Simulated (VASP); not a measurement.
# MgO2 (I4/mcm) in VASP: notebook, part 2 of 2

VASP 6.6.1.

### Step 3. Single point, PBEsol

This run uses another cell than the first one, of 8.63 Å³/atom.

INCAR

```
SYSTEM = MgO2
PREC = Accurate
ENCUT = 600
EDIFF = 1E-6
ISMEAR = 0
SIGMA = 0.1
LREAL = .FALSE.
LASPH = .TRUE.
NELM = 120
ALGO = Normal
ISIF = 2
LWAVE = .FALSE.
LCHARG = .FALSE.
GGA = PS
NBANDS = 23
GGA_COMPAT = .FALSE.
```

KPOINTS

```
Automatic mesh
0
G
  6 6 6
  0 0 0
```

POSCAR

```
MgO2
1.0
   -2.2358364300      2.2358364300      2.5899110000
    2.2358364300     -2.2358364300      2.5899110000
    2.2358364300      2.2358364300     -2.5899110000
Mg O
2 4
Direct
    0.2500000000      0.2500000000      0.0000000000
    0.7500000000      0.7500000000      0.0000000000
    0.1151000000      0.6151000000      0.7302000000
    0.6151000000      0.8849000000      0.5000000000
    0.8849000000      0.3849000000      0.2698000000
    0.3849000000      0.1151000000      0.5000000000
```

Potentials or basis: VASP PAW PBE potentials, release 64 (Mg, O).

Started as:

```
cat potpaw_PBE.64/Mg/POTCAR potpaw_PBE.64/O/POTCAR > POTCAR
mpirun -np 1 vasp_std > vasp.out
```

OUTCAR:

```text
SYSTEM = MgO2
   PREC = Accurate
   ENCUT = 600
   EDIFF = 1E-6
   ISMEAR = 0
   LREAL = .FALSE.
   LASPH = .TRUE.
   NELM = 120
   ISIF = 2
   GGA = PS

 ion  position               nearest neighbor table
   1  0.250  0.250  0.000-   5 2.21   3 2.21   4 2.21   6 2.21   6 2.21   3 2.21   4 2.21   5 2.21
                             2 2.59   2 2.59   2 3.16   2 3.16   2 3.16   2 3.16
   2  0.750  0.750  0.000-   5 2.21   3 2.21   4 2.21   6 2.21   4 2.21   6 2.21   3 2.21   5 2.21
                             1 2.59   1 2.59   1 3.16   1 3.16   1 3.16   1 3.16
   3  0.115  0.615  0.730-   5 1.46   1 2.21   1 2.21   2 2.21   2 2.21
   4  0.615  0.885  0.500-   6 1.46   2 2.21   1 2.21   2 2.21   1 2.21
   5  0.885  0.385  0.270-   3 1.46   2 2.21   1 2.21   2 2.21   1 2.21
   6  0.385  0.115  0.500-   4 1.46   1 2.21   2 2.21   1 2.21   2 2.21

  LATTYP: Found a body centered tetragonal cell.
 ALAT       =     4.4716728600
 C/A-ratio  =     1.1583633602

  Lattice vectors:

 A1 = (  -2.2358364300,   2.2358364300,   2.5899110000)
 A2 = (   2.2358364300,  -2.2358364300,   2.5899110000)
 A3 = (   2.2358364300,   2.2358364300,  -2.5899110000)

Analysis of symmetry for initial positions (statically):
=====================================================================
 Subroutine PRICEL returns:
 Original cell was already a primitive cell.

 Routine SETGRP: Setting up the symmetry group for a
 body centered tetragonal supercell.

 Subroutine GETGRP returns: Found 16 space group operations
 (whereof  8 operations were pure point group operations)
 out of a pool of 16 trial point group operations.

The static configuration has the point symmetry C_4h.
 The point group associated with its full space group is D_4h.

Analysis of symmetry for dynamics (positions and initial velocities):
=====================================================================
 Subroutine PRICEL returns:
 Original cell was already a primitive cell.

 Routine SETGRP: Setting up the symmetry group for a
[... 138 lines left out ...]
  Thomas-Fermi vector in A             =   2.462522
   LORBIT       =      0    0 simple, 1 ext, 2 COOP (PROOUT), +10 PAW based schemes
   GGA     = PS    functional components
   LHFCALC =     F    Hartree Fock is set to
   AEXX    =    0.0000 exact exchange contribution
   IVDW    =     0    specifies the selected vdW correction
   LEPSILON=     F    determine dielectric tensor
   LRPA    =     F    only Hartree local field effects (RPA)
 non-spin polarized calculation
 Gauss-broadening in eV      SIGMA  =   0.10
  energy-cutoff  :      600.00
  volume of cell :       51.79
 maximum number of plane-waves:      1740
 NGX is ok and might be reduce to    36

 number of electron      27.9999999 magnetization

 Free energy of the ion-electron system (eV)
  ---------------------------------------------------
  ext. energy  EPLUGINS =         0.00000000
  ---------------------------------------------------
  free energy    TOTEN  =       -33.56355778 eV

  energy without entropy =      -33.56355778  energy(sigma->0) =      -33.56355778

 E-fermi :   5.4898     XC(G=0): -11.6190

 val. band max:        4.9660274201   @ k =   0.5000   0.5000   0.5000
 cond. band min:       8.1113384890   @ k =  -0.3333   0.1667  -0.0000
 fundamental gap:      3.1453110689
 Fermi energy:         5.4897985917

 k-point     1 :       0.0000    0.0000    0.0000
  band No.  band energies     occupation
      1     -17.9698      2.00000
      2     -16.2551      2.00000
      3     -10.4294      2.00000
      4     -10.4294      2.00000
      5      -2.8389      2.00000
      6      -2.1499      2.00000
[... 613 lines left out ...]
     22      16.9058      0.00000
     23      18.1122      0.00000

 [... further k-points ...]

------------------------ aborting loop because EDIFF is reached ----------------------------------------

  FORCE on cell =-STRESS in cart. coord.  units (eV):
  Direction    XX          YY          ZZ          XY          YZ          ZX
  --------------------------------------------------------------------------------------
  -------------------------------------------------------------------------------------
  Total       -2.5857845     -2.5857845      4.3805838      0.0000000      0.0000000      0.0000000
  in kB      -79.9977950    -79.9977950    135.5244596      0.0000000      0.0000000      0.0000000
  external PRESSURE =      -8.1570435 kB  Pullay stress =       0.0000000 kB

 VOLUME and BASIS-vectors are now :
 -----------------------------------------------------------------------------
  energy-cutoff  :      600.00
  volume of cell :       51.79
      direct lattice vectors                 reciprocal lattice vectors
    -2.235836430  2.235836430  2.589911000     0.000000000  0.223629955  0.193056827
     2.235836430 -2.235836430  2.589911000     0.223629955  0.000000000  0.193056827
     2.235836430  2.235836430 -2.589911000     0.223629955  0.223629955  0.000000000

 POSITION                                       TOTAL-FORCE (eV/Angst)
 -----------------------------------------------------------------------------------
      0.00000      0.00000      1.29496        -0.000000     -0.000000     -0.000000
      0.00000      0.00000      3.88487        -0.000000     -0.000000     -0.000000
      2.75053      0.51469     -0.00000         0.619423      0.619423      0.000000
      1.72115      0.51469      2.58991        -0.619423      0.619423     -0.000000
     -0.51469      1.72115      2.58991        -0.619423     -0.619423     -0.000000
      0.51469      1.72115      0.00000         0.619423     -0.619423     -0.000000
 -----------------------------------------------------------------------------------
    total drift:                                0.000000      0.000000     -0.000000

  FREE ENERGIE OF THE ION-ELECTRON SYSTEM (eV)
  ---------------------------------------------------
  free  energy   TOTEN  =       -33.5635577841 eV

  energy  without entropy=      -33.5635577841  energy(sigma->0) =      -33.56355778
```

OSZICAR:

```text
N       E                     dE             d eps       ncg     rms          rms(c)
DAV:   1     0.145130186926E+03    0.14513E+03   -0.16180E+04  1380   0.129E+03
DAV:   2    -0.276229060215E+02   -0.17275E+03   -0.16547E+03  1779   0.268E+02
DAV:   3    -0.357860410742E+02   -0.81631E+01   -0.81217E+01  1775   0.583E+01
DAV:   4    -0.358264708087E+02   -0.40430E-01   -0.40427E-01  1464   0.459E+00
DAV:   5    -0.358266674036E+02   -0.19659E-03   -0.19659E-03  1703   0.311E-01    0.109E+01
DAV:   6    -0.338561188890E+02    0.19705E+01   -0.31434E+00  1548   0.122E+01    0.493E+00
DAV:   7    -0.336020374878E+02    0.25408E+00   -0.30914E-01  1535   0.426E+00    0.222E+00
DAV:   8    -0.335639589348E+02    0.38079E-01   -0.85946E-02  1513   0.245E+00    0.304E-01
DAV:   9    -0.335636811661E+02    0.27777E-03   -0.12669E-02  1604   0.767E-01    0.132E-01
DAV:  10    -0.335635547170E+02    0.12645E-03   -0.73991E-04  1555   0.211E-01    0.371E-02
DAV:  11    -0.335635583069E+02   -0.35899E-05   -0.25932E-05  1647   0.420E-02    0.131E-02
DAV:  12    -0.335635577841E+02    0.52276E-06   -0.63568E-06  1632   0.178E-02
   1 F= -.33563558E+02 E0= -.33563558E+02  d E =-.318207E-15
```

stdout:

```text
POSCAR found type information on POSCAR MgO
 POSCAR found :  2 types and       6 ions
 scaLAPACK will be used
 -----------------------------------------------------------------------------
|                                                                             |
|                                                                             |
|     You enforced a specific xc type in the INCAR file but a different       |
|     I HOPE YOU KNOW WHAT YOU ARE DOING!                                     |
|                                                                             |
 -----------------------------------------------------------------------------

 LDA part: xc-table for (Slater+PW92), standard interpolation
 POSCAR, INCAR and KPOINTS ok, starting setup
 FFT: planning ... GRIDC
 FFT: planning ... GRID_SOFT
 FFT: planning ... GRID
 WAVECAR not read
 entering main loop
```

Run time: 76 s. Hardware: 1 thread of Intel Xeon 8481C, shared host; peak memory 0.21 GiB.

Results:

```yaml
Free_energy: -33.5636 eV
Pressure: -0.8 GPa
Largest_force: 0.876 eV/Å
Band_gap_on_the_k_mesh: 3.15 eV (least direct gap 3.94 eV)
```

Forces on the atoms (eV/Å):
```
Mg   0.000  0.000  0.000
Mg   0.000  0.000  0.000
O    0.619  0.619  0.000
O   -0.619  0.619  0.000
O   -0.619 -0.619  0.000
O    0.619 -0.619  0.000
```

Caveat: the stress differs along the axes, from -8 to 14 GPa; the PAW data sets were made with another functional, which shifts forces and pressure a little.
